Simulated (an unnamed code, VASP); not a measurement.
# Y in VASP and in the unnamed code

Contents of INCAR:

```
SYSTEM = Y
ALGO     = Normal         ! electronic algorithm
EDIFF    = 1E-7           ! SCF threshold, eV
EDIFFG   = -0.05          ! ionic threshold
ENCUT    = 500            ! plane-wave cutoff, eV
GGA      = PE             ! functional
GGA_COMPAT= .False.      
IBRION   = 2              ! ionic algorithm
ISIF     = 3              ! what is computed and relaxed
ISMEAR   = 0              ! smearing method
LASPH    = .True.         ! aspherical terms in the spheres
LCHARG   = .False.        ! write CHGCAR
LREAL    = .False.        ! projectors in reciprocal space
LWAVE    = .False.        ! write WAVECAR
NELM     = 120            ! most SCF steps
NELMIN   = 4            
NSW      = 80             ! ionic steps
PREC     = Accurate       ! precision mode
SIGMA    = 0.1            ! smearing width, eV
```

File KPOINTS:

```
k-points
0
Gamma
  8 8 8
  0 0 0
```

Contents of POSCAR:

```
Y
1.0
   -1.7683155140      1.7683155140      1.7683155140
    1.7683155140     -1.7683155140      1.7683155140
    1.7683155140      1.7683155140     -1.7683155140
Y
1
Direct
    0.0000000000      0.0000000000      0.0000000000
```

Input for the unnamed code:

```yaml
crystal:
  lattice:
    - [-1.768315514, 1.768315514, 1.768315514]
    - [1.768315514, -1.768315514, 1.768315514]
    - [1.768315514, 1.768315514, -1.768315514]
  atoms:
    - { symbol: "Y", position: [0.0, 0.0, 0.0] }
basis:
  ecutwfc: 420
kpoints:
  mp_grid: { grid: [8, 8, 8] }
hamiltonian:
  xc: pbe
scf:
  occupations: { method: gaussian, width: 0.1 }
output:
  forces: true
  stress: true
  eigenvalues: true
relax:
  adjacent_minimum: "off"
  f_tol: 0.05
  max_steps: 60
  cell: { stress_tol: 0.5 }
```

Alike in both runs: task relaxation of cell and atoms; functional PBE; k mesh 8 × 8 × 8; occupations gaussian, width 0.1 eV; no spin polarisation.

|  | VASP | unnamed code |
| --- | --- | --- |
| version | VASP 6.6.1 | unnamed code |
| potentials or method | VASP PAW PBE potentials, release 64 (Y_sv), cutoff 500 eV | scalar-relativistic, plane waves, PAW |
| valence electrons in the cell | 11 | 11 |

|  | VASP | unnamed code | unnamed code less VASP |
| --- | --- | --- | --- |
| gap on the k mesh at the Fermi level, each at its own relaxed structure (eV) | none | none | - |
| relaxed volume (Å³/atom) | 32.78 | 33.02 | +0.240 |
| relaxed cell length with the largest relative difference (Å) | 3.492 | 3.501 | +0.0085 |

A gap of «none» marks a metal or a gap that the smearing closes.

Noted on VASP's run: the volume moved by over 15 %.

Run times:

- unnamed code: 2 s of wall time on 1 thread of an Intel Xeon 6975P-C (Granite Rapids), started by `dft run input.yaml --threads 1 --pin off --max-ram 2560MiB --backend cpu --events-out ev --progress --plain --runs-dir out`.

Each time is that of a single run on a shared host, so it is rough. The unnamed code's time covers its whole relaxation, of 6 steps. The unnamed code was a development build.
